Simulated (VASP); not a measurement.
# Li7NbO6 (R3) in VASP: notebook

Li7NbO6 is run at these levels: PBEsol; tasks: single point.

Everything below comes from runs of VASP 6.6.1. Logs are shortened: lines on timing, memory, paths and dates and some standing lists are left out, and cuts for length are marked.

### 1 The cell of the first run

Symmetry: R3, No. 146, trigonal system. Conventional cell: a = 5.462 Å, b = 5.462 Å, c = 14.404 Å, α = 90.00°, β = 90.00°, γ = 120.00°. Li (site symmetry 1) has 4 O at 1.84 to 1.98 Å and 4 Li at 2.32 to 2.52 Å and 1 Nb at 2.67 Å within 2.7 Å. Within 2.5 Å of Li (site symmetry 1) lie 4 O at 1.91 to 1.97 Å and 4 Li at 2.32 to 2.47 Å. Li (site symmetry 3) has 6 O at 2.06 to 2.33 Å and 6 Li at 2.44 to 2.52 Å within 2.7 Å. Nb (site symmetry 3) has 6 O at 1.98 to 2.02 Å and 6 Li at 2.64 to 2.67 Å within 2.7 Å. Within 2.5 Å of O (site symmetry 1) lie 5 Li at 1.91 to 2.06 Å and 1 Nb at 2.02 Å. O (site symmetry 1) has 5 Li at 1.84 to 2.33 Å and 1 Nb at 1.98 Å within 2.4 Å.

### 2 Single point, PBEsol (8.86 Å³/atom)

Input file INCAR:

```
SYSTEM = Li7NbO6
PREC = Accurate ; ENCUT = 520
EDIFF = 1E-7 ; ISMEAR = 0
SIGMA = 0.02 ; LREAL = .False.
LASPH = .True. ; NELM = 60
ALGO = Normal ; ISIF = 2
LWAVE = .False. ; LCHARG = .False.
GGA = PS ; NBANDS = 48
```

Input file KPOINTS:

```
regular mesh
0
Gamma
  6 6 6
  0 0 0
```

Input file POSCAR:

```
Li7NbO6
1.0
    2.7312132637      1.5768667130      4.8013258912
   -2.7312132637      1.5768667130      4.8013258912
    0.0000000000     -3.1537334260      4.8013258912
Li Nb O
7 1 6
Direct
    0.4946732958      0.7263607562      0.1232477266
    0.2329450713      0.9306232390      0.4895794769
    0.9306232390      0.4895794769      0.2329450713
    0.6548818373      0.6548818373      0.6548818373
    0.1232477266      0.4946732958      0.7263607562
    0.7263607562      0.1232477266      0.4946732958
    0.4895794769      0.2329450713      0.9306232390
    0.0003430681      0.0003430681      0.0003430681
    0.6375310925      0.8836786184      0.2332703064
    0.0702639366      0.7947313906      0.3787881843
    0.7947313906      0.3787881843      0.0702639366
    0.2332703064      0.6375310925      0.8836786184
    0.8836786184      0.2332703064      0.6375310925
    0.3787881843      0.0702639366      0.7947313906
```

Potentials or basis: VASP PAW PBE potentials, release 64 (Li_sv, Nb_sv, O).

Run with:

```console
cat potpaw_PBE.64/Li_sv/POTCAR potpaw_PBE.64/Nb_sv/POTCAR potpaw_PBE.64/O/POTCAR > POTCAR
mpirun -np 1 vasp_std > vasp.out
```

OUTCAR:

```text
SYSTEM = Li7NbO6
   PREC = Accurate
   ENCUT = 520
   EDIFF = 1E-7
   ISMEAR = 0
   LREAL = .False.
   LASPH = .True.
   NELM = 60
   ISIF = 2
   GGA = PS

 ion  position               nearest neighbor table
   1  0.495  0.726  0.123-  11 1.84  14 1.94   9 1.97  10 1.98   2 2.32   3 2.36   7 2.47   4 2.52
                             8 2.67
   2  0.233  0.931  0.490-   9 1.91  13 1.92  12 1.95  10 1.97   1 2.32   5 2.36   4 2.44   6 2.47
                             8 2.64
   3  0.931  0.490  0.233-  13 1.91  12 1.92   9 1.95  11 1.97   6 2.32   1 2.36   4 2.44   5 2.47
                             8 2.64
   4  0.655  0.655  0.655-   9 2.06  12 2.06  13 2.06   7 2.44   3 2.44   2 2.44   1 2.52   6 2.52
                             5 2.52
   5  0.123  0.495  0.726-  10 1.84  11 1.94  12 1.97  14 1.98   7 2.32   2 2.36   3 2.47   4 2.52
                             8 2.67
   6  0.726  0.123  0.495-  14 1.84  10 1.94  13 1.97  11 1.98   3 2.32   7 2.36   2 2.47   4 2.52
                             8 2.67
   7  0.490  0.233  0.931-  12 1.91   9 1.92  13 1.95  14 1.97   5 2.32   6 2.36   4 2.44   1 2.47
                             8 2.64
   8  0.000  0.000  0.000-  10 1.98  14 1.98  11 1.98   9 2.02  13 2.02  12 2.02   2 2.64   3 2.64
                             7 2.64   5 2.67   6 2.67   1 2.67
   9  0.638  0.884  0.233-   2 1.91   7 1.92   3 1.95   1 1.97   8 2.02   4 2.06
  10  0.070  0.795  0.379-   5 1.84   6 1.94   2 1.97   8 1.98   1 1.98
  11  0.795  0.379  0.070-   1 1.84   5 1.94   3 1.97   8 1.98   6 1.98
  12  0.233  0.638  0.884-   7 1.91   3 1.92   2 1.95   5 1.97   8 2.02   4 2.06
  13  0.884  0.233  0.638-   3 1.91   2 1.92   7 1.95   6 1.97   8 2.02   4 2.06
  14  0.379  0.070  0.795-   6 1.84   1 1.94   7 1.97   8 1.98   5 1.98

  LATTYP: Found a trigonal (rhomboedric) cell.
 ALAT       =     5.7444551383
 COS(alpha) =     0.5478905996

  Lattice vectors:

 A1 = (   2.7312132637,   1.5768667130,   4.8013258912)
 A2 = (  -2.7312132637,   1.5768667130,   4.8013258912)
 A3 = (   0.0000000000,  -3.1537334260,   4.8013258912)

Analysis of symmetry for initial positions (statically):
=====================================================================
 Subroutine PRICEL returns:
 Original cell was already a primitive cell.

 Routine SETGRP: Setting up the symmetry group for a
 trigonal (rhombohedral) supercell.

 Subroutine GETGRP returns: Found  3 space group operations
 (whereof  3 operations were pure point group operations)
 out of a pool of 12 trial point group operations.

The static configuration has the point symmetry C_3 .

Analysis of symmetry for dynamics (positions and initial velocities):
=====================================================================
 Subroutine PRICEL returns:
 Original cell was already a primitive cell.

 Routine SETGRP: Setting up the symmetry group for a
 trigonal (rhombohedral) supercell.

 Subroutine GETGRP returns: Found  3 space group operations
 (whereof  3 operations were pure point group operations)
 out of a pool of 12 trial point group operations.

The dynamic configuration has the point symmetry C_3 .

 Subroutine INISYM returns: Found  3 space group operations
 (whereof  3 operations are pure point group operations),
 and found     1 'primitive' translations

----------------------------------------------------------------------------------------

                                     Primitive cell

  volume of cell :     124.0689

  direct lattice vectors                    reciprocal lattice vectors
     2.731213264  1.576866713  4.801325891     0.183068824  0.105694835  0.069425267
    -2.731213264  1.576866713  4.801325891    -0.183068824  0.105694835  0.069425267
     0.000000000 -3.153733426  4.801325891     0.000000000 -0.211389670  0.069425267

  length of vectors
     5.744455138  5.744455138  5.744455138     0.222498225  0.222498225  0.222498225

  position of ions in fractional coordinates (direct lattice)
     0.494673296  0.726360756  0.123247727
     0.232945071  0.930623239  0.489579477
     0.930623239  0.489579477  0.232945071
     0.654881837  0.654881837  0.654881837
     0.123247727  0.494673296  0.726360756
     0.726360756  0.123247727  0.494673296
     0.489579477  0.232945071  0.930623239
     0.000343068  0.000343068  0.000343068
     0.637531092  0.883678618  0.233270306
     0.070263937  0.794731391  0.378788184
     0.794731391  0.378788184  0.070263937
     0.233270306  0.637531092  0.883678618
     0.883678618  0.233270306  0.637531092
     0.378788184  0.070263937  0.794731391

  ion indices of the primitive-cell ions
   primitive index   ion index
                 1           1
                 2           2
                 3           3
                 4           4
                 5           5
                 6           6
                 7           7
                 8           8
                 9           9
                10          10
                11          11
                12          12
                13          13
                14          14

----------------------------------------------------------------------------------------

 KPOINTS: regular mesh

Automatic generation of k-mesh.
 Grid dimensions read from file:
 generate k-points for:    6    6    6

 Generating k-lattice:

  Cartesian coordinates                     Fractional coordinates (reciprocal lattice)
     0.030511471  0.017615806  0.011570878     0.166666667 -0.000000000 -0.000000000
    -0.030511471  0.017615806  0.011570878    -0.000000000  0.166666667 -0.000000000
     0.000000000 -0.035231612  0.011570878    -0.000000000 -0.000000000  0.166666667

  Length of vectors
     0.037083037  0.037083037  0.037083037

  Shift w.r.t. Gamma in fractional coordinates (k-lattice)
     0.000000000  0.000000000  0.000000000

 Subroutine IBZKPT returns following result:
 ===========================================

 Found     40 irreducible k-points:

 Following reciprocal coordinates:
            Coordinates               Weight
  0.000000  0.000000  0.000000      1.000000
  0.166667  0.000000  0.000000      6.000000
  0.333333 -0.000000  0.000000      6.000000
  0.500000  0.000000  0.000000      3.000000
  0.166667  0.166667  0.000000      6.000000
  0.333333  0.166667 -0.000000      6.000000
[... 16 lines left out ...]
  0.333333  0.333333  0.166667      6.000000
  0.500000  0.333333  0.166667      6.000000
 [... further k-points ...]
   k-points           NKPTS =     40   k-points in BZ     NKDIM =     40   number of bands    NBANDS=     48
   number of dos      NEDOS =    301   number of ions     NIONS =     14
   total plane-waves  NPLWV = 110592
   dimension x,y,z NGX =    48 NGY =   48 NGZ =   48
   dimension x,y,z NGXF=    96 NGYF=   96 NGZF=   96
   ions per type =               7   1   6
   NGX,Y,Z   is equivalent  to a cutoff of  13.89, 13.89, 13.89 a.u.
   NGXF,Y,Z  is equivalent  to a cutoff of  27.78, 27.78, 27.78 a.u.
 SYSTEM =  Li7NbO6
   PREC   = accura    normal or accurate (medium, high low for compatibility)
   ISTART =      0    job   : 0-new  1-cont  2-samecut
   ICHARG =      2    charge: 1-file 2-atom 10-const
   ISPIN  =      1    spin polarized calculation?
   LNONCOLLINEAR =      F non collinear calculations
   LSORBIT =      F    spin-orbit coupling
   LASPH  =      T    aspherical Exc in radial PAW
   ENCUT  =  520.0 eV  38.22 Ry    6.18 a.u.  10.68 10.68 10.68*2*pi/ulx,y,z
   NELM   =     60;   NELMIN=  2; NELMDL= -5     # of ELM steps
   EDIFF  = 0.1E-06   stopping-criterion for ELM
   LREAL  =      F    real-space projection
   EDIFFG = 0.1E-05   stopping-criterion for IOM
   NSW    =      0    number of steps for IOM
   IBRION =     -1    ionic relax: 0-MD 1-quasi-New 2-CG
   NFREE  =      0    steps in history (QN), initial steepest desc. (CG)
   ISIF   =      2    stress and relaxation
   ISYM   =      2    0-nonsym 1-usesym 2-fastsym
   POTIM  = 0.5000    time-step for ionic-motion
   TEBEG  =    0.0;   TEEND  =   0.0 temperature during run
   PSTRESS=    0.0 pullay stress
   NELECT =      70.0000    total number of electrons
   NUPDOWN=      -1.0000    fix difference up-down
   EMIN   =  10.00;   EMAX   =-10.00  energy-range for DOS
   EFERMI =   0.00;   METHOD = LEGACY
   ISMEAR =     0;   SIGMA  =   0.02  broadening in eV -4-tet -1-fermi 0-gaus
   EFERMI_NEDOS =   21; number of points for ismear=-14 and -15
   IALGO  =     38    algorithm
   IMIX   =      4    mixing-type and parameters
     AMIX     =   0.40;   BMIX     =  1.00
     AMIX_MAG =   1.60;   BMIX_MAG =  1.00
  volume/ion in A,a.u.               =       8.86        59.80
  Fermi-wavevector in a.u.,A,eV,Ry     =   1.352757  2.556340 24.898007  1.829952
  Thomas-Fermi vector in A             =   2.480069
   LORBIT       =      0    0 simple, 1 ext, 2 COOP (PROOUT), +10 PAW based schemes
   GGA     = PS    functional components
   LHFCALC =     F    Hartree Fock is set to
   AEXX    =    0.0000 exact exchange contribution
   IVDW    =     0    specifies the selected vdW correction
   LEPSILON=     F    determine dielectric tensor
   LRPA    =     F    only Hartree local field effects (RPA)
 non-spin polarized calculation
 Gauss-broadening in eV      SIGMA  =   0.02
  energy-cutoff  :      520.00
  volume of cell :      124.07
 maximum number of plane-waves:      3366
 NGX is ok and might be reduce to    48
   NGX = 21   NGY = 21   NGZ = 21

 number of electron      69.9999994 magnetization

 Free energy of the ion-electron system (eV)
  ---------------------------------------------------
  ext. energy  EPLUGINS =         0.00000000
  ---------------------------------------------------
  free energy    TOTEN  =       -86.62384164 eV

  energy without entropy =      -86.62384164  energy(sigma->0) =      -86.62384164

 E-fermi :   2.6207     XC(G=0): -10.4278

 val. band max:        2.4262515618   @ k =   0.0000   0.0000   0.0000
 cond. band min:       6.2686464586   @ k =   0.5000   0.0000   0.0000
 fundamental gap:      3.8423948968
 Fermi energy:         2.6207233058

 k-point     1 :       0.0000    0.0000    0.0000
  band No.  band energies     occupation
      1     -51.6721      2.00000
      2     -39.9633      2.00000
      3     -39.6257      2.00000
      4     -39.5676      2.00000
      5     -39.5676      2.00000
      6     -39.4255      2.00000
[... 39 lines left out ...]
     46      12.9668      0.00000
     47      12.9668      0.00000

 k-point     2 :       0.1667    0.0000    0.0000
  band No.  band energies     occupation
      1     -51.6721      2.00000
      2     -39.9631      2.00000
      3     -39.6225      2.00000
      4     -39.5707      2.00000
      5     -39.5690      2.00000
      6     -39.4258      2.00000
[... 39 lines left out ...]
     46      12.9571      0.00000
     47      13.0518      0.00000

 k-point     3 :       0.3333   -0.0000    0.0000
  band No.  band energies     occupation
      1     -51.6720      2.00000
      2     -39.9627      2.00000
      3     -39.6142      2.00000
      4     -39.5792      2.00000
      5     -39.5716      2.00000
      6     -39.4260      2.00000
[... 1039 lines left out ...]
     46      13.1666      0.00000
     47      13.6506      0.00000

 k-point    24 :       0.5000    0.3333    0.1667
  band No.  band energies     occupation
      1     -51.6720      2.00000
      2     -39.9621      2.00000
      3     -39.6180      2.00000
      4     -39.5759      2.00000
      5     -39.5720      2.00000
      6     -39.4255      2.00000
[... 39 lines left out ...]
     46      12.9985      0.00000
     47      13.7503      0.00000

 [... further k-points ...]

 [bands above 47 left out]

------------------------ aborting loop because EDIFF is reached ----------------------------------------

  FORCE on cell =-STRESS in cart. coord.  units (eV):
  Direction    XX          YY          ZZ          XY          YZ          ZX
  --------------------------------------------------------------------------------------
  -------------------------------------------------------------------------------------
  Total        2.6246440      2.6246440      2.5125108      0.0000000     -0.0000000      0.0000000
  in kB       33.8936198     33.8936198     32.4455764      0.0000004     -0.0000000      0.0000000
  external PRESSURE =      33.4109387 kB  Pullay stress =       0.0000000 kB

 VOLUME and BASIS-vectors are now :
 -----------------------------------------------------------------------------
  energy-cutoff  :      520.00
  volume of cell :      124.07
      direct lattice vectors                 reciprocal lattice vectors
     2.731213264  1.576866713  4.801325891     0.183068824  0.105694835  0.069425267
    -2.731213264  1.576866713  4.801325891    -0.183068824  0.105694835  0.069425267
     0.000000000 -3.153733426  4.801325891     0.000000000 -0.211389670  0.069425267

 POSITION                                       TOTAL-FORCE (eV/Angst)
 -----------------------------------------------------------------------------------
     -0.63279      1.53672      6.45433        -0.001670     -0.009465     -0.001044
     -1.90551      0.29079      7.93730        -0.000957      0.012270      0.000537
      1.20458      1.50482      7.93730         0.011104     -0.005307      0.000537
      0.00000      0.00000      9.43290        -0.000000      0.000000      0.013578
     -1.01444     -1.31637      6.45433         0.009032      0.003286     -0.001044
      1.64723     -0.22035      6.45433        -0.007362      0.006179     -0.001044
      0.70092     -1.79561      7.93730        -0.010148     -0.006963      0.000537
      0.00000      0.00000      0.00494        -0.000000      0.000000     -0.003856
     -0.67228      1.66307      8.42383         0.011892      0.015354      0.029817
     -1.97868      0.16939      5.97181        -0.011083      0.024811     -0.032550
      1.13603      1.62889      5.97181         0.027028     -0.002807     -0.032550
     -1.10412     -1.41375      8.42383        -0.019243      0.002622      0.029817
      1.77640     -0.24932      8.42383         0.007350     -0.017976      0.029817
      0.84265     -1.79828      5.97181        -0.015945     -0.022004     -0.032550
 -----------------------------------------------------------------------------------
    total drift:                               -0.000000     -0.000000     -0.000736

  FREE ENERGIE OF THE ION-ELECTRON SYSTEM (eV)
  ---------------------------------------------------
  free  energy   TOTEN  =       -86.6238416406 eV

  energy  without entropy=      -86.6238416406  energy(sigma->0) =      -86.62384164
```

It took 12 min on 1 thread of AMD EPYC 7R43 (Zen 3), shared host; peak memory 0.37 GiB.

What came out:

* Free energy: -86.6238 eV
* Largest force: 0.042 eV/Å
* Band gap on the k mesh: 3.84 eV (least direct gap 4.10 eV)

Forces in eV/Å, atoms in the order of the input:
```
Li  -0.002 -0.009 -0.001
Li  -0.001  0.012  0.001
Li   0.011 -0.005  0.001
Li   0.000  0.000  0.014
Li   0.009  0.003 -0.001
Li  -0.007  0.006 -0.001
Li  -0.010 -0.007  0.001
Nb   0.000  0.000 -0.004
O    0.012  0.015  0.030
O   -0.011  0.025 -0.033
O    0.027 -0.003 -0.033
O   -0.019  0.003  0.030
O    0.007 -0.018  0.030
O   -0.016 -0.022 -0.033
```

Caveat: the cutoff is under 1.25 times the usual one of these potentials, so pressure, stress and relaxed cells hold a basis-set (Pulay) error; the PAW data sets were made with another functional, which shifts forces and pressure a little.

(Part 1 of 2 ends here.)
